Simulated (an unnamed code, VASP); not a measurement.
# One calculation of Ti, two programs

The input POSCAR:

```
Ti
1.0
    0.0000000000      1.9538750000      2.0300000000
    2.1061250000      0.0000000000      2.0300000000
    2.1061250000      1.9538750000      0.0000000000
Ti
1
Direct
    0.0000000000      0.0000000000      0.0000000000
```

File INCAR.step1:

```
  PREC = Accurate
  ENCUT = 520
  ISMEAR = 0
  SIGMA = 0.15
  LREAL = False
  LASPH = True
  NELM = 80
  NBANDS = 12
  GGA = PE
  ALGO = Normal
  EDIFF = 1E-4
  LWAVE = True
  LCHARG = False
```

Contents of INCAR.step2:

```
  PREC = Accurate
  ENCUT = 520
  EDIFF = 1E-6
  ISMEAR = 0
  SIGMA = 0.15
  LREAL = False
  LASPH = True
  NELM = 80
  ALGO = Normal
  ISIF = 2
  LWAVE = False
  LCHARG = False
  METAGGA = R2SCAN
  LMIXTAU = True
  NBANDS = 12
  ISTART = 1
```

The input KPOINTS:

```
Automatic mesh
0
Gamma
  20 20 20
```

Input for the unnamed code:

```yaml
crystal:
  lattice:
    - [0.0, 1.953875, 2.03]
    - [2.106125, 0.0, 2.03]
    - [2.106125, 1.953875, 0.0]
  atoms:
    - { symbol: Ti, position: [0.0, 0.0, 0.0] }
basis:
  ecutwfc: 500
kpoints:
  mp_grid: { grid: [20, 20, 20] }
hamiltonian:
  xc: r2scan
scf:
  occupations: { method: gaussian, width: 0.15 }
output:
  forces: true
  stress: true
  eigenvalues: true
```

Change from the starting cell: strain +0.0375 x Voigt [1, -1, 0, 0, 0, 0], atoms carried along.

Alike in both runs: task single point; functional r2SCAN; k mesh 20 × 20 × 20; occupations gaussian, width 0.15 eV; no spin polarisation.

|  | VASP | unnamed code |
| --- | --- | --- |
| version | VASP 6.6.1 | unnamed code |
| potentials or method | VASP PAW PBE potentials, release 64 (Ti_sv) | scalar-relativistic, plane waves, PAW |
| plane-wave cutoff (eV) | 520 | 500 |
| valence electrons in the cell | 12 | 12 |

```csv
,VASP,unnamed code,unnamed code less VASP
gap on the k mesh at the Fermi level (eV),none,none,-
pressure (GPa),4.9,4.5,-0.43
"traceless stress, the component that is largest in VASP (GPa)",1.19,1.18,-0.011
```

VASP's potentials were made for PBE, not for r2SCAN. A gap of «none» marks a metal or a gap that the smearing closes.

How long it took:

- unnamed code: 43 s of wall time on 1 thread of an Intel Xeon at 2.5 GHz (Skylake/Cascade Lake), started by `dft run input.yaml --threads 1 --pin off --max-ram 2560MiB --backend cpu --events-out ev --progress --plain --runs-dir out`.

Each run was timed once on a shared host, so it is rough. A time includes anything else that the run computed. The unnamed code was a development build.
